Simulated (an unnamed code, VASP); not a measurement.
## Two plane-wave programs on SiGe5

```xyz
6
Lattice="0.0000 3.8575 3.8575 3.8575 0.0000 3.8575 3.8575 3.8575 0.0000" Properties=species:S:1:pos:R:3 pbc="T T T"
Si    1.9287    1.9287    1.9287
Ge    7.0355    7.0355    7.0355
Ge    4.5369    4.5369    7.0355
Ge    4.5369    7.0355    4.5369
Ge    7.0355    4.5369    4.5369
Ge    5.7862    5.7862    5.7862
```

Alike in both runs: task relaxation of cell and atoms; functional PBE; k mesh 4 × 4 × 4; occupations gaussian, width 0.1 eV; no spin polarisation.

```csv
,VASP,unnamed code
version,VASP 6.6.1,unnamed code
potentials or method,"VASP PAW PBE potentials, release 64 (Si, Ge_d)","scalar-relativistic, plane waves, PAW"
plane-wave cutoff (eV),600,420
valence electrons in the cell,74,74
```

```csv
,VASP,unnamed code,unnamed code less VASP
"gap on the k mesh at the Fermi level, each at its own relaxed structure (eV)",none,none,-
relaxed volume (Å³/atom),32.25,32.93,+0.678
relaxed length of the cell vector where the two differ most in proportion (Å),6.492,6.537,+0.0452
```

A gap of «none» marks a metal or a gap that the smearing closes.

Noted on VASP's run: the volume moved by over 15 %.

Cost of the runs:

|  | VASP | unnamed code |
| --- | --- | --- |
| wall time | not given | 55 s |
| run on | 1 core | 1 thread |
| processor | AMD EPYC 9R45 (Zen 5) | Arm Neoverse V1 |
| launch command | `mpirun -np 1 vasp_std > vasp.out` | `dft run input.yaml --threads 1 --pin off --max-ram 2560MiB --backend cpu --events-out ev --progress --plain --runs-dir out` |

Each run was timed once on a host shared with other jobs, which can slow it. The unnamed code's time covers its whole relaxation, of 11 steps. The unnamed code was a development build.
